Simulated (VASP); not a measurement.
Here is a VASP 6.6.1 calculation.

The input INCAR:

```
PREC = Accurate
ENCUT = 420
EDIFF = 1E-6
ISMEAR = 0
SIGMA = 0.05
LREAL = F
LASPH = T
NELM = 120
ALGO = Normal
ISIF = 2
LWAVE = F
LCHARG = T
GGA = PE
LELF = T
LVHAR = T
NBANDS = 36
NELECT = 48.0
GGA_COMPAT = F
```

KPOINTS

```
Automatic mesh
0
Gamma
  4 6 6
```

POSCAR

```
B6P6H
1.0
    0.0000000000      0.0000000000     -5.3056159552
    4.7996152817      2.7710591750      0.0000000000
    0.0000000001     -5.5421183499      0.0000000000
B P H
6 6 1
Direct
    0.4996208853      0.6666666667      0.6666666667
    0.4996208853      0.3333333333      1.0000000000
    0.4996208853      1.0000000000      0.3333333333
    0.9996208853      0.3333333333      0.3333333333
    0.9996208853      1.0000000000      0.6666666667
    0.9996208853      0.6666666667      0.0000000000
    0.1253791147      0.6666666667      0.6666666667
    0.1253791147      0.3333333333      1.0000000000
    0.1253791147      1.0000000000      0.3333333333
    0.6253791147      0.3333333333      0.3333333333
    0.6253791147      1.0000000000      0.6666666667
    0.6253791147      0.6666666667      0.0000000000
    1.3329542186      1.0833333333      0.8333333333
```

Potentials or basis: VASP PAW PBE potentials, release 64 (B, P, H).

Command:

```console
$ cat potpaw_PBE.64/B/POTCAR potpaw_PBE.64/P/POTCAR potpaw_PBE.64/H/POTCAR > POTCAR
$ mpirun -np 1 vasp_std > vasp.out
```

Problem. Estimate the largest force.

Solution. 2.100 eV/Å.

Forces in eV/Å, atoms in the order of the input:
```
B   -0.120 -0.066 -0.054
B   -0.121 -0.469 -0.334
B    0.013 -0.133  0.033
B   -0.139  0.027 -0.103
B   -0.178  0.055 -0.031
B    0.102  0.296 -0.131
P   -0.352 -0.089  0.321
P    0.901 -0.655  1.780
P    0.013  0.030  0.192
P   -0.111 -0.041 -0.085
P   -0.844  0.813 -1.133
P   -0.006  0.321  0.034
H    0.840 -0.090 -0.489
```

Caveat: the cell carries a net charge on a neutralising background, which shifts energy and pressure.

The PBE single point behind this (13 atoms in its input) needed 2.8 min of wall time on one MPI rank of virtual AMD Turin. The host was shared, so the time is rough.
